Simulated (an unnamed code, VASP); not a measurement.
**Two plane-wave programs on In2O3**

```
In O
1.0
     3.41981    0.00000    0.00000
    -1.70990    2.96164    0.00000
     0.00000    0.00000    6.09641
In O
2 3
Cartesian
  0.0000 1.9744 1.4453
  1.7099 0.9872 4.6511
  0.0000 0.0000 0.0000
  0.0000 1.9744 3.9885
  1.7099 0.9872 2.1079
```

Alike in both runs: task single point; functional PBE; k mesh 12 × 12 × 4; no spin polarisation.

|  | VASP | unnamed code |
| --- | --- | --- |
| version | VASP 6.6.1 | unnamed code |
| potentials or method | VASP PAW PBE potentials, release 64 (In_d, O) | plane waves, PAW |
| plane-wave cutoff (eV) | 520 | 420 |
| occupations | gaussian, width 0.01 eV | fixed |
| valence electrons in the cell | 44 | 44 |

```csv
,VASP,unnamed code,unnamed code less VASP
gap on the k mesh at the Fermi level (eV),0.77,0.79,+0.016
pressure (GPa),7.1,6.6,-0.51
"traceless stress, the component that is largest in VASP (GPa)",-1.31,-0.98,+0.338
rms of the force components (eV/Å),0.100,0.094,-0.0059
```

Atom by atom the forces differ by 0.007 eV/Å (rms over components).

Run times:

- unnamed code: 4.1 s of wall time on 2 threads of an Arm Neoverse V1, started by `dft run input.yaml --threads 2 --pin off --max-ram 3686MiB --backend cpu --events-out ev --progress --plain --runs-dir out`.

Each run was timed once on a shared host, so it is rough. A run may also have computed things that aren't shown. The unnamed code was a development build.
